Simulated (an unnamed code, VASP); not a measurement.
CaF2 in VASP and in the unnamed code

```
CELL_PARAMETERS angstrom
0.00000 2.66274 2.66274
2.66274 0.00000 2.66274
2.66274 2.66274 0.00000
ATOMIC_POSITIONS crystal
Ca 0.00000 0.00000 0.00000
F 0.25000 0.25000 0.25000
F 0.75000 0.75000 0.75000
```

Alike in both runs: task single point; functional LDA; k mesh 8 × 8 × 8; occupations gaussian, width 0.02 eV; no spin polarisation.

|  | VASP | unnamed code |
| --- | --- | --- |
| version | VASP 6.6.1 | unnamed code |
| potentials or method | VASP PAW LDA potentials, release 64 (Ca_sv, F), cutoff 600 eV | scalar-relativistic, plane waves, PAW |
| valence electrons in the cell | 24 | 24 |

VASP gave:

| Quantity | Value |
| --- | --- |
| gap on the k mesh at the Fermi level (eV) | 7.36 |
| least direct gap on the mesh (eV) | 7.63 |
| pressure (GPa) | 0.5 |

Task: Which values does the unnamed code return?

Result: gap on the k mesh at the Fermi level (eV): 7.38; least direct gap on the mesh (eV): 7.65; pressure (GPa): 0.0.

LDA's correlation is that of Perdew and Zunger in VASP and of Perdew and Wang (1992) in the unnamed code.

Cost of the runs:

|  | VASP | unnamed code |
| --- | --- | --- |
| wall time | not given | 1.3 s |
| run on | 1 core | 4 threads |
| processor | AMD EPYC 9R45 (Zen 5) | Intel Xeon Platinum 8259CL (Skylake/Cascade Lake) |
| launch command | `mpirun -np 1 vasp_std > vasp.out` | `dft run input.yaml --threads 4 --pin off --max-ram 11264MiB --backend cpu --events-out ev --progress --plain --runs-dir out` |

Each time is that of a single run on a shared host, so it is rough. A time includes anything else that the run computed. The unnamed code was a development build. These times show the scale of the cost.
